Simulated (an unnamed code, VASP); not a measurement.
One calculation of In3Se, two programs

```
CELL_PARAMETERS angstrom
4.79373 -0.00104 0.00355
-0.00104 4.80272 -0.01677
0.00355 -0.01677 4.77429
ATOMIC_POSITIONS crystal
In 0.99830 0.50594 0.49040
In 0.49168 0.99627 0.49233
In 0.49981 0.49805 0.99648
Se 0.99399 0.99647 0.98962
```

Change from the starting cell: kmesh displaced: [2, 2, 2] Gamma-centred.

Alike in both runs: task single point; functional PBEsol; k mesh 2 × 2 × 2; occupations gaussian, width 0.1 eV; no spin polarisation.

```csv
,VASP,unnamed code
version,VASP 6.6.1,unnamed code
potentials or method,"VASP PAW PBE potentials, release 64 (In_d, Se), cutoff 520 eV","scalar-relativistic, plane waves, PAW"
valence electrons in the cell,45,55
```

```csv
,VASP,unnamed code,unnamed code less VASP
gap on the k mesh at the Fermi level (eV),none,none,-
pressure (GPa),0.5,0.6,+0.03
"traceless stress, the component that is largest in VASP (GPa)",-0.32,-0.30,+0.015
rms of the force components (eV/Å),0.056,0.056,-0.0001
```

VASP's potentials were made for PBE, not for PBEsol. Atom by atom the forces differ by 0.001 eV/Å (rms over components). A gap of «none» marks a metal or a gap that the smearing closes. With one functional, cell and mesh, what is left measures potentials, basis and numerics. VASP's potentials hold 45 valence electrons a cell and the unnamed code's 55, so a difference there can come from the potentials and not from the codes.

The k mesh is coarse, so the values compare programs but aren't converged.

Time and hardware:

|  | VASP | unnamed code |
| --- | --- | --- |
| wall time | not given | 2 s |
| run on | 1 core | 1 thread |
| processor | Intel Xeon Platinum 8259CL (Skylake/Cascade Lake) | Arm Neoverse V2 |
| launch command | `mpirun -np 1 vasp_std > vasp.out` | `dft run input.yaml --threads 1 --pin off --max-ram 2560MiB --backend cpu --events-out ev --progress --plain --runs-dir out` |

Each run was timed once on a host shared with other jobs, which can slow it. A run may also have computed things that aren't shown. The unnamed code was a development build.
